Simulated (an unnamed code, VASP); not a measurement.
**Ag6Te2Rh in VASP and in the unnamed code**

Contents of INCAR:

```
SYSTEM = Ag6Te2Rh
PREC = Accurate ; ENCUT = 520
EDIFF = 1E-7 ; ISMEAR = -1
SIGMA = 0.0532 ; LREAL = .False.
LASPH = .True. ; NELM = 60
ALGO = Normal ; ISIF = 2
LWAVE = .False. ; LCHARG = .True.
GGA = PE ; LELF = .True.
LVHAR = .True. ; NBANDS = 56
```

File KPOINTS:

```
Automatic mesh
0
Gamma
  4 4 6
  0 0 0
```

File POSCAR:

```
Ag6Te2Rh
1.0
    3.8766010000      6.7144660000      0.0000000000
   -3.8766010000      6.7144660000      0.0000000000
    0.0000000000      0.0000000000      3.8554050000
Ag Rh Te
6 1 2
Direct
    0.2420000000      0.7580000000      0.0000000000
    0.7580000000      0.0000000000      0.0000000000
    0.0000000000      0.2420000000      0.0000000000
    0.6068000000      0.3932000000      0.5000000000
    0.3932000000      0.0000000000      0.5000000000
    0.0000000000      0.6068000000      0.5000000000
    0.0000000000      0.0000000000      0.5000000000
    0.3333000000      0.3334000000      0.0000000000
    0.6667000000      0.6666000000      0.0000000000
```

Input for the unnamed code:

```yaml
crystal:
  lattice:
    - [3.876601, 6.714466, 0.0]
    - [-3.876601, 6.714466, 0.0]
    - [0.0, 0.0, 3.855405]
  atoms:
    - { symbol: Ag, position: [0.242, 0.758, 0.0] }
    - { symbol: Ag, position: [0.758, 0.0, 0.0] }
    - { symbol: Ag, position: [0.0, 0.242, 0.0] }
    - { symbol: Ag, position: [0.6068, 0.3932, 0.5] }
    - { symbol: Ag, position: [0.3932, 0.0, 0.5] }
    - { symbol: Ag, position: [0.0, 0.6068, 0.5] }
    - { symbol: Rh, position: [0.0, 0.0, 0.5] }
    - { symbol: Te, position: [0.3333, 0.3334, 0.0] }
    - { symbol: Te, position: [0.6667, 0.6666, 0.0] }
  symmetry: { tolerance: 0.0003 }
kpoints:
  mp_grid: { grid: [4, 4, 6], shift: [0, 0, 0] }
magnetization:
  spin_polarized: false
scf:
  occupations: { method: fermi_dirac, width: 0.0532 }
hamiltonian:
  pseudopotentials: { kind: paw }
  xc: pbe
basis:
  ecutwfc: 420
output:
  forces: true
  stress: true
  eigenvalues: true
```

Alike in both runs: task single point; functional PBE; k mesh 4 × 4 × 6; occupations fermi-dirac, width 0.0532 eV; no spin polarisation.

|  | VASP | unnamed code |
| --- | --- | --- |
| version | VASP 6.6.1 | unnamed code |
| potentials or method | VASP PAW PBE potentials, release 64 (Ag, Rh_pv, Te) | PAW plane waves |
| plane-wave cutoff (eV) | 520 | 420 |
| valence electrons in the cell | 93 | 163 |

VASP gave:

| Item | Value |
| --- | --- |
| gap on the k mesh at the Fermi level (eV) | none |
| pressure (GPa) | -2.6 |
| traceless stress, the component that is largest in VASP (GPa) | 1.79 |
| rms of the force components (eV/Å) | 0.174 |

Question: Estimate the unnamed code's values.

Answer: gap on the k mesh at the Fermi level (eV): none; pressure (GPa): -2.5; traceless stress, the component that is largest in VASP (GPa): 1.79; rms of the force components (eV/Å): 0.174.

Atom by atom the forces differ by 0.001 eV/Å (rms over components). A gap of «none» marks a metal or a gap that the smearing closes. VASP's potentials hold 93 valence electrons a cell and the unnamed code's 163, so a difference there can come from the potentials and not from the codes. The unnamed code's warnings: structure snapped to symmetry.

Neither program's run includes spin-orbit coupling.
